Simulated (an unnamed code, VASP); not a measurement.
**RbCl in VASP and in the unnamed code**

```xyz
2
Lattice="0.0000 3.2465 3.2465 3.2465 0.0000 3.2465 3.2465 3.2465 0.0000" Properties=species:S:1:pos:R:3 pbc="T T T"
Rb    0.0000    0.0000    0.0000
Cl    3.2465    3.2465    3.2465
```

Change from the starting cell: volume scaled by 0.975.

Alike in both runs: task single point; functional PBE; k mesh 7 × 7 × 7; occupations fermi-dirac, width 0.02 eV; no spin polarisation.

|  | VASP | unnamed code |
| --- | --- | --- |
| version | VASP 6.6.1 | unnamed code |
| potentials or method | VASP PAW PBE potentials, release 64 (Rb_sv, Cl), cutoff 500 eV | all-electron LAPW, scalar-relativistic |

```tsv
	VASP	unnamed code	unnamed code less VASP
gap on the k mesh at the Fermi level (eV)	5.13	5.13	+0.003
pressure (GPa)	1.7	1.7	0.00
```

The unnamed code ran all-electron here, and VASP with PAW potentials.

Cost of the runs:

- unnamed code: 3.7 s of wall time on 1 thread of an Intel Xeon Platinum 8259CL (Skylake/Cascade Lake), started by `dft run input.yaml --threads 1 --pin off --max-ram 2048MiB --backend cpu --events-out ev --progress --plain --runs-dir out`.

Each time is that of a single run on a host shared with other jobs, which can slow it. A run may also have computed things that aren't shown. The unnamed code was a development build. These times show the scale of the cost.
